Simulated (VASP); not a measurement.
Input of a VASP 6.6.1 run:

The input INCAR:

```
SYSTEM = AlN
PREC     = Accurate       ! precision mode
ENCUT    = 600            ! plane-wave cutoff, eV
EDIFF    = 1E-7           ! SCF threshold, eV
ISMEAR   = 0              ! smearing method
SIGMA    = 0.02           ! smearing width, eV
LREAL    = .False.        ! projectors in reciprocal space
LASPH    = .True.         ! aspherical terms in the spheres
NELM     = 120            ! most SCF steps
ALGO     = Normal         ! electronic algorithm
ISIF     = 3              ! what is computed and relaxed
LWAVE    = .False.        ! write WAVECAR
LCHARG   = .False.        ! write CHGCAR
GGA      = PS             ! functional
IBRION   = 2              ! ionic algorithm
NSW      = 70             ! ionic steps
EDIFFG   = -0.004         ! ionic threshold
PSTRESS  = 200.0        
GGA_COMPAT= .False.      
NELMIN   = 4
```

The input KPOINTS:

```
Automatic mesh
0
Gamma
  16 16 16
  0 0 0
```

The input POSCAR:

```
AlN
1.0
    0.0000000000      1.9781223762      1.9781223762
    1.9781223762      0.0000000000      1.9781223762
    1.9781223762      1.9781223762      0.0000000000
Al N
1 1
Direct
    0.5000000000      0.5000000000      0.5000000000
    0.0000000000      0.0000000000      0.0000000000
```

Potentials or basis: VASP PAW PBE potentials, release 64 (Al, N).

The run is started by

```bash
$ cat potpaw_PBE.64/Al/POTCAR potpaw_PBE.64/N/POTCAR > POTCAR
$ mpirun -np 1 vasp_std > vasp.out
```

Task: What does it give for the relaxed volume?

Result: 7.74 Å³/atom.

Task: Predict the space group after relaxing (to 0.1 Å).

Result: Fm-3m (No. 225).

Task: What does it give for the band gap on the k mesh?

Result: 5.01 eV (least direct gap 6.65 eV).

Task: Estimate the relaxed cell.

Result: a = 2.797 Å, b = 2.797 Å, c = 2.797 Å, α = 60.00°, β = 60.00°, γ = 60.00°.

The path:
```
step  energy change (eV)  largest force (eV/Å)  pressure (GPa)  volume (Å³)
   1              0.0000                0.0000           19.81        15.48
   2              0.0026                0.0000           20.26        15.46
   3              0.0011                0.0000           20.01        15.47
```

Caveat: the cell is relaxed towards a set pressure, so the run minimises the enthalpy, not the energy; the PAW data sets were made with another functional, which shifts forces and pressure a little. A k mesh can miss the band edges.

Timing: the PBEsol cell relaxation behind this (2 atoms in its input) needed 20 s of wall time on one MPI rank of Intel Xeon 8259CL. The host was shared, so the time is rough.
